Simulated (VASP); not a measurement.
Write the native input for VASP 6.6.1 that does the following.

```yaml
Task: single point
Functional: PBE
Potentials_or_basis: VASP PAW PBE potentials, release 64 (Rb_sv, Tl_d, S)
Cutoff: 500 eV
k_mesh: 4 × 4 × 3
Occupations: gaussian, width 0.15 eV
Spin: no spin polarisation
Dipole_correction: no
Further_INCAR_settings: ALGO = Normal; EDIFF = 1e-06; NBANDS = 21
```

The structure of RbTlS lies in POSCAR:

```
RbTlS
1.0
    4.4455860998      0.0000000000      0.0000000000
    0.0000000000      4.4455860998      0.0000000000
    0.0000000000      0.0000000000      6.6620282604
Rb Tl S
1 1 1
Direct
    0.0000000000      0.0000000000      0.0000000000
    0.0000000000      0.0000000000      0.5000000000
    0.5000000000      0.5000000000      0.0000000000
```

The cell was generated, and may not be a known phase.

These files were run (other wordings do the same):

INCAR

```
PREC = Accurate
ENCUT = 500
EDIFF = 1E-6
ISMEAR = 0
SIGMA = 0.15
LREAL = False
LASPH = True
NELM = 120
ALGO = Normal
ISIF = 2
LWAVE = False
LCHARG = False
GGA = PE
NBANDS = 21
GGA_COMPAT = False
```

KPOINTS

```
Automatic mesh
0
Gamma
  4 4 3
```

Potentials or basis: VASP PAW PBE potentials, release 64 (Rb_sv, Tl_d, S).

The run is started by

```bash
$ cat potpaw_PBE.64/Rb_sv/POTCAR potpaw_PBE.64/Tl_d/POTCAR potpaw_PBE.64/S/POTCAR > POTCAR
$ mpirun -np 1 vasp_std > vasp.out
```

It gave:

| Property | Result |
| --- | --- |
| Pressure | 0.3 GPa |
| Band gap on the k mesh | zero (bands 14 and 15 overlap by 0.44 eV) |

Caveat: spin-orbit coupling is left out, which moves the levels of the heavy elements.

Wall time 36 s on 1 thread of Intel Xeon 8481C (shared host), peak memory 0.23 GiB.
